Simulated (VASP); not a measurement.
# WSe2 in VASP: notebook

The runs below take WSe2 through single point, with PBEsol.

All numbers are computed with VASP 6.6.1; they aren't measurements. Logs are shortened: lines on timing, memory, paths and dates and some standing lists are left out, and cuts for length are marked.

### Step 1. The cell of the first run

The cell holds a slab with vacuum, 9 atoms: a = 3.271 Å, b = 3.271 Å, c = 29.185 Å, α = 90.00°, β = 90.00°, γ = 120.00°.

### Step 2. Single point, PBEsol

INCAR reads:

```
SYSTEM = WSe2
PREC = Accurate
ENCUT = 520
EDIFF = 1E-6
ISMEAR = 0
SIGMA = 0.05
LREAL = .False.
LASPH = .True.
NELM = 80
ALGO = Normal
ISIF = 2
LWAVE = .False.
LCHARG = .False.
GGA = PS
NBANDS = 49
```

KPOINTS reads:

```
regular mesh
0
Gamma
  12 12 1
  0 0 0
```

POSCAR reads:

```
WSe2
1.0
    3.2709028599      0.0000000000      0.0000000000
   -1.6354514299      2.8326849700      0.0000000000
    0.0000000000      0.0000000000     29.1847504091
W Se
3 6
Direct
    0.6567609530      0.3135219059      0.0017048418
    0.3234276196      0.6468552393      0.7751689994
    0.3234276196      0.6468552393      0.2282406842
    0.3333333333      0.6666666667      0.0573689705
    0.6666666667      0.3333333333      0.8308403050
    0.6666666667      0.3333333333      0.2838341585
    0.3333333333      0.6666666667      0.9426310295
    0.6666666667      0.3333333333      0.7161658415
    0.6666666667      0.3333333333      0.1691596950
```

Potentials or basis: VASP PAW PBE potentials, release 64 (W_sv, Se).

Run with:

```sh
> cat potpaw_PBE.64/W_sv/POTCAR potpaw_PBE.64/Se/POTCAR > POTCAR
> mpirun -np 1 vasp_std > vasp.out
```

OUTCAR:

```text
SYSTEM = WSe2
   PREC = Accurate
   ENCUT = 520
   EDIFF = 1E-6
   ISMEAR = 0
   LREAL = .False.
   LASPH = .True.
   NELM = 80
   ISIF = 2
   GGA = PS

 ion  position               nearest neighbor table
   1  0.657  0.314  0.002-   4 2.45   4 2.51   4 2.51   7 2.52   7 2.58   7 2.58
   2  0.323  0.647  0.775-   5 2.47   5 2.47   5 2.53   8 2.54   8 2.54   8 2.60
   3  0.323  0.647  0.228-   6 2.47   6 2.47   6 2.53   9 2.54   9 2.54   9 2.60
   4  0.333  0.667  0.057-   1 2.45   1 2.51   1 2.51
   5  0.667  0.333  0.831-   2 2.47   2 2.47   2 2.53
   6  0.667  0.333  0.284-   3 2.47   3 2.47   3 2.53
   7  0.333  0.667  0.943-   1 2.52   1 2.58   1 2.58
   8  0.667  0.333  0.716-   2 2.54   2 2.54   2 2.60
   9  0.667  0.333  0.169-   3 2.54   3 2.54   3 2.60

  LATTYP: Found a hexagonal cell.
 ALAT       =     3.2709028599
 C/A-ratio  =     8.9225365776

  Lattice vectors:

 A1 = (   3.2709028599,   0.0000000000,   0.0000000000)
 A2 = (  -1.6354514299,   2.8326849700,   0.0000000000)
 A3 = (   0.0000000000,   0.0000000000,  29.1847504091)

Analysis of symmetry for initial positions (statically):
=====================================================================
 Subroutine PRICEL returns:
 Original cell was already a primitive cell.

 Routine SETGRP: Setting up the symmetry group for a
 hexagonal supercell.

 Subroutine GETGRP returns: Found  2 space group operations
 (whereof  2 operations were pure point group operations)
 out of a pool of 24 trial point group operations.

The static configuration has the point symmetry C_1h.

Analysis of symmetry for dynamics (positions and initial velocities):
=====================================================================
 Subroutine PRICEL returns:
 Original cell was already a primitive cell.

 Routine SETGRP: Setting up the symmetry group for a
 hexagonal supercell.

 Subroutine GETGRP returns: Found  2 space group operations
 (whereof  2 operations were pure point group operations)
 out of a pool of 24 trial point group operations.

The dynamic configuration has the point symmetry C_1h.

 Subroutine INISYM returns: Found  2 space group operations
 (whereof  2 operations are pure point group operations),
 and found     1 'primitive' translations

----------------------------------------------------------------------------------------

                                     Primitive cell

  volume of cell :     270.4095

  direct lattice vectors                    reciprocal lattice vectors
     3.270902860  0.000000000  0.000000000     0.305725985  0.176510980  0.000000000
    -1.635451430  2.832684970  0.000000000     0.000000000  0.353021960  0.000000000
     0.000000000  0.000000000 29.184750409     0.000000000  0.000000000  0.034264470

  length of vectors
     3.270902860  3.270902860 29.184750409     0.353021960  0.353021960  0.034264470

  position of ions in fractional coordinates (direct lattice)
     0.656760953  0.313521906  0.001704842
     0.323427620  0.646855239  0.775168999
     0.323427620  0.646855239  0.228240684
     0.333333333  0.666666667  0.057368971
     0.666666667  0.333333333  0.830840305
     0.666666667  0.333333333  0.283834158
     0.333333333  0.666666667  0.942631029
     0.666666667  0.333333333  0.716165842
     0.666666667  0.333333333  0.169159695

  ion indices of the primitive-cell ions
   primitive index   ion index
                 1           1
                 2           2
                 3           3
                 4           4
                 5           5
                 6           6
                 7           7
                 8           8
                 9           9

----------------------------------------------------------------------------------------

 KPOINTS: regular mesh

Automatic generation of k-mesh.
 Grid dimensions read from file:
 generate k-points for:   12   12    1

 Generating k-lattice:

  Cartesian coordinates                     Fractional coordinates (reciprocal lattice)
     0.025477165  0.014709248  0.000000000     0.083333333  0.000000000  0.000000000
     0.000000000  0.029418497  0.000000000     0.000000000  0.083333333  0.000000000
     0.000000000  0.000000000  0.034264470     0.000000000  0.000000000  1.000000000

  Length of vectors
     0.029418497  0.029418497  0.034264470

  Shift w.r.t. Gamma in fractional coordinates (k-lattice)
     0.000000000  0.000000000  0.000000000

 Subroutine IBZKPT returns following result:
 ===========================================

 Found     43 irreducible k-points:

 Following reciprocal coordinates:
            Coordinates               Weight
  0.000000  0.000000  0.000000      1.000000
  0.083333  0.000000  0.000000      4.000000
  0.000000  0.083333  0.000000      2.000000
  0.166667  0.000000  0.000000      4.000000
  0.000000  0.166667  0.000000      2.000000
  0.250000  0.000000  0.000000      4.000000
[... 16 lines left out ...]
 -0.083333  0.416667  0.000000      4.000000
 -0.416667  0.333333  0.000000      4.000000
 [... further k-points ...]
   k-points           NKPTS =     43   k-points in BZ     NKDIM =     43   number of bands    NBANDS=     49
   number of dos      NEDOS =    301   number of ions     NIONS =      9
   total plane-waves  NPLWV = 129024
   dimension x,y,z NGX =    24 NGY =   24 NGZ =  224
   dimension x,y,z NGXF=    48 NGYF=   48 NGZF=  448
   ions per type =               3   6
   NGX,Y,Z   is equivalent  to a cutoff of  12.20, 12.20, 12.76 a.u.
   NGXF,Y,Z  is equivalent  to a cutoff of  24.40, 24.40, 25.52 a.u.
 SYSTEM =  WSe2
   PREC   = accura    normal or accurate (medium, high low for compatibility)
   ISTART =      0    job   : 0-new  1-cont  2-samecut
   ICHARG =      2    charge: 1-file 2-atom 10-const
   ISPIN  =      1    spin polarized calculation?
   LNONCOLLINEAR =      F non collinear calculations
   LSORBIT =      F    spin-orbit coupling
   LASPH  =      T    aspherical Exc in radial PAW
   ENCUT  =  520.0 eV  38.22 Ry    6.18 a.u.   6.08  6.08 54.26*2*pi/ulx,y,z
   NELM   =     80;   NELMIN=  2; NELMDL= -5     # of ELM steps
   EDIFF  = 0.1E-05   stopping-criterion for ELM
   LREAL  =      F    real-space projection
   EDIFFG = 0.1E-04   stopping-criterion for IOM
   NSW    =      0    number of steps for IOM
   IBRION =     -1    ionic relax: 0-MD 1-quasi-New 2-CG
   NFREE  =      0    steps in history (QN), initial steepest desc. (CG)
   ISIF   =      2    stress and relaxation
   ISYM   =      2    0-nonsym 1-usesym 2-fastsym
   POTIM  = 0.5000    time-step for ionic-motion
   TEBEG  =    0.0;   TEEND  =   0.0 temperature during run
   PSTRESS=    0.0 pullay stress
   NELECT =      78.0000    total number of electrons
   NUPDOWN=      -1.0000    fix difference up-down
   EMIN   =  10.00;   EMAX   =-10.00  energy-range for DOS
   EFERMI =   0.00;   METHOD = LEGACY
   ISMEAR =     0;   SIGMA  =   0.05  broadening in eV -4-tet -1-fermi 0-gaus
   EFERMI_NEDOS =   21; number of points for ismear=-14 and -15
   IALGO  =     38    algorithm
   IMIX   =      4    mixing-type and parameters
     AMIX     =   0.40;   BMIX     =  1.00
     AMIX_MAG =   1.60;   BMIX_MAG =  1.00
  volume/ion in A,a.u.               =      30.05       202.76
  Fermi-wavevector in a.u.,A,eV,Ry     =   1.081681  2.044080 15.919266  1.170033
  Thomas-Fermi vector in A             =   2.217703
   LORBIT       =      0    0 simple, 1 ext, 2 COOP (PROOUT), +10 PAW based schemes
   GGA     = PS    functional components
   LHFCALC =     F    Hartree Fock is set to
   AEXX    =    0.0000 exact exchange contribution
   IVDW    =     0    specifies the selected vdW correction
   LEPSILON=     F    determine dielectric tensor
   LRPA    =     F    only Hartree local field effects (RPA)
 non-spin polarized calculation
 Gauss-broadening in eV      SIGMA  =   0.05
  energy-cutoff  :      520.00
  volume of cell :      270.41
 maximum number of plane-waves:      7344
   NGX = 13   NGY = 13   NGZ =109

 number of electron      77.9999994 magnetization

 Free energy of the ion-electron system (eV)
  ---------------------------------------------------
  ext. energy  EPLUGINS =         0.00000000
  ---------------------------------------------------
  free energy    TOTEN  =       -69.58722093 eV

  energy without entropy =      -69.58722093  energy(sigma->0) =      -69.58722093

 E-fermi :   2.7231     XC(G=0):  -7.6772

 val. band max:        2.4039903869   @ k =   0.0000   0.0000   0.0000
 cond. band min:       3.5894813522   @ k =   0.1667   0.1667   0.0000
 fundamental gap:      1.1854909653
 Fermi energy:         2.7231151229

 k-point     1 :       0.0000    0.0000    0.0000
  band No.  band energies     occupation
      1     -71.7781      2.00000
      2     -71.6991      2.00000
      3     -71.6151      2.00000
      4     -36.0473      2.00000
      5     -35.9683      2.00000
      6     -35.9032      2.00000
[... 41 lines left out ...]
     48       5.6304      0.00000
     49       5.6656      0.00000

 k-point     2 :       0.0833    0.0000    0.0000
  band No.  band energies     occupation
      1     -71.7773      2.00000
      2     -71.6984      2.00000
      3     -71.6144      2.00000
      4     -36.0440      2.00000
      5     -35.9651      2.00000
      6     -35.9186      2.00000
[... 41 lines left out ...]
     48       5.4586      0.00000
     49       5.5770      0.00000

 k-point     3 :       0.0000    0.0833    0.0000
  band No.  band energies     occupation
      1     -71.7773      2.00000
      2     -71.6984      2.00000
      3     -71.6144      2.00000
      4     -36.0441      2.00000
      5     -35.9650      2.00000
      6     -35.9072      2.00000
[... 41 lines left out ...]
     48       5.3717      0.00000
     49       5.5379      0.00000

 k-point     4 :       0.1667    0.0000    0.0000
  band No.  band energies     occupation
      1     -71.7752      2.00000
      2     -71.6963      2.00000
      3     -71.6123      2.00000
      4     -36.0350      2.00000
      5     -35.9640      2.00000
      6     -35.9563      2.00000
[... 977 lines left out ...]
     48       6.0365      0.00000
     49       6.3214      0.00000

 k-point    23 :      -0.0833    0.4167    0.0000
  band No.  band energies     occupation
      1     -71.7682      2.00000
      2     -71.6892      2.00000
      3     -71.6052      2.00000
      4     -36.0965      2.00000
      5     -36.0369      2.00000
      6     -36.0053      2.00000
[... 41 lines left out ...]
     48       6.0211      0.00000
     49       6.3827      0.00000

 k-point    24 :      -0.4167    0.3333    0.0000
  band No.  band energies     occupation
      1     -71.7681      2.00000
      2     -71.6893      2.00000
      3     -71.6051      2.00000
      4     -36.1138      2.00000
      5     -36.0215      2.00000
      6     -36.0038      2.00000
[... 41 lines left out ...]
     48       6.0074      0.00000
     49       6.3384      0.00000

 [... further k-points ...]

------------------------ aborting loop because EDIFF is reached ----------------------------------------

  FORCE on cell =-STRESS in cart. coord.  units (eV):
  Direction    XX          YY          ZZ          XY          YZ          ZX
  --------------------------------------------------------------------------------------
  -------------------------------------------------------------------------------------
  Total        1.2444586      0.3390291      1.1533168      0.0000000     -0.4219570     -0.0000000
  in kB        7.3734227      2.0087490      6.8334071      0.0000000     -2.5000968     -0.0000000
  external PRESSURE =       5.4051929 kB  Pullay stress =       0.0000000 kB

 VOLUME and BASIS-vectors are now :
 -----------------------------------------------------------------------------
  energy-cutoff  :      520.00
  volume of cell :      270.41
      direct lattice vectors                 reciprocal lattice vectors
     3.270902860  0.000000000  0.000000000     0.305725985  0.176510980  0.000000000
    -1.635451430  2.832684970  0.000000000     0.000000000  0.353021960  0.000000000
     0.000000000  0.000000000 29.184750409     0.000000000  0.000000000  0.034264470

 POSITION                                       TOTAL-FORCE (eV/Angst)
 -----------------------------------------------------------------------------------
      1.63545      0.88811      0.04976         0.000000      1.083864     -1.471765
     -0.00000      1.83234     22.62311         0.000000      1.051790     -1.481514
     -0.00000      1.83234      6.66115         0.000000      1.052793     -1.481710
     -0.00000      1.88846      1.67430        -0.000000     -0.604481      0.878489
      1.63545      0.94423     24.24787        -0.000000     -0.579443      0.877290
      1.63545      0.94423      8.28363        -0.000000     -0.584520      0.886196
     -0.00000      1.88846     27.51045        -0.000000     -0.479190      0.593419
      1.63545      0.94423     20.90112        -0.000000     -0.472651      0.604682
      1.63545      0.94423      4.93688        -0.000000     -0.468161      0.594914
 -----------------------------------------------------------------------------------
    total drift:                                0.000000     -0.000136      0.000009

  FREE ENERGIE OF THE ION-ELECTRON SYSTEM (eV)
  ---------------------------------------------------
  free  energy   TOTEN  =       -69.5872209349 eV

  energy  without entropy=      -69.5872209349  energy(sigma->0) =      -69.58722093
```

It took 19 min on 1 thread of Intel Xeon (Emerald Rapids), shared host; peak memory 0.64 GiB.

Results:

```yaml
Free_energy: -69.5872 eV
Largest_force: 1.828 eV/Å
Band_gap_on_the_k_mesh: 1.19 eV (least direct gap 1.51 eV)
```

Forces in eV/Å, atoms in the order of the input:
```
W    0.000  1.084 -1.472
W    0.000  1.052 -1.482
W    0.000  1.053 -1.482
Se   0.000 -0.604  0.878
Se   0.000 -0.579  0.877
Se   0.000 -0.585  0.886
Se   0.000 -0.479  0.593
Se   0.000 -0.473  0.605
Se   0.000 -0.468  0.595
```

Caveat: the cell differs from its parent crystal (all W atoms moved +0.075 Å, as atom 1 towards its neighbour atom 4 (Se) at 2.524 Å); there is no dipole correction, which matters where the two faces differ; the PAW data sets were made with another functional, which shifts forces and pressure a little; spin-orbit coupling is left out, which moves the levels of the heavy elements.

### Step 3. Single point, PBEsol

INCAR reads:

```
  PREC = Accurate
  ENCUT = 520
  EDIFF = 1E-6
  ISMEAR = 0
  SIGMA = 0.05
  LREAL = F
  LASPH = T
  NELM = 100
  ALGO = Normal
  ISIF = 2
  LWAVE = F
  LCHARG = T
  GGA = PS
  LELF = T
  LVHAR = T
  NBANDS = 49
```

KPOINTS reads:

```
Automatic mesh
0
Gamma
  12 12 1
```

Changes to POSCAR since step 2:

```diff
@@ -8,5 +8,5 @@
 Direct
-    0.6567609530      0.3135219059      0.0017048418
-    0.3234276196      0.6468552393      0.7751689994
-    0.3234276196      0.6468552393      0.2282406842
+    0.6633647621      0.3267295242      0.0005682806
+    0.3300314288      0.6600628575      0.7740324382
+    0.3300314288      0.6600628575      0.2271041230
     0.3333333333      0.6666666667      0.0573689705
```

Potentials or basis: VASP PAW PBE potentials, release 64 (W_sv, Se).

Run with:

```sh
> cat potpaw_PBE.64/W_sv/POTCAR potpaw_PBE.64/Se/POTCAR > POTCAR
> mpirun -np 1 vasp_std > vasp.out
```

It took 19 min on 1 thread of Intel Xeon 8481C, shared host; peak memory 0.63 GiB.

Results (log left out):

- Free energy: -69.7647 eV
- Largest force: 0.607 eV/Å
- Band gap on the k mesh: 1.24 eV (least direct gap 1.59 eV)

Forces in eV/Å, atoms in the order of the input:
```
W    0.000  0.356 -0.489
W    0.000  0.354 -0.493
W    0.000  0.354 -0.491
Se   0.000 -0.185  0.314
Se   0.000 -0.183  0.315
Se   0.000 -0.184  0.318
Se   0.000 -0.171  0.175
Se   0.000 -0.171  0.178
Se   0.000 -0.170  0.174
```

Levels at points of the mesh, in eV from the valence-band top:
| k point | band 37 | band 38 | band 39 | band 40 | band 41 | band 42 |
| --- | --- | --- | --- | --- | --- | --- |
| (0.00, 0.00, 0.00) | -0.79 | -0.29 | 0.00 | 2.79 | 2.80 | 2.84 |
| (0.50, 0.00, 0.00) | -1.05 | -0.97 | -0.90 | 2.35 | 2.38 | 2.41 |
| (0.00, 0.50, 0.00) | -1.07 | -1.00 | -0.92 | 2.36 | 2.38 | 2.42 |

Caveat: the cell differs from its parent crystal (all W atoms moved +0.025 Å, as atom 1 towards its neighbour atom 4 (Se) at 2.524 Å); there is no dipole correction, which matters where the two faces differ; the PAW data sets were made with another functional, which shifts forces and pressure a little; spin-orbit coupling is left out, which moves the levels of the heavy elements.
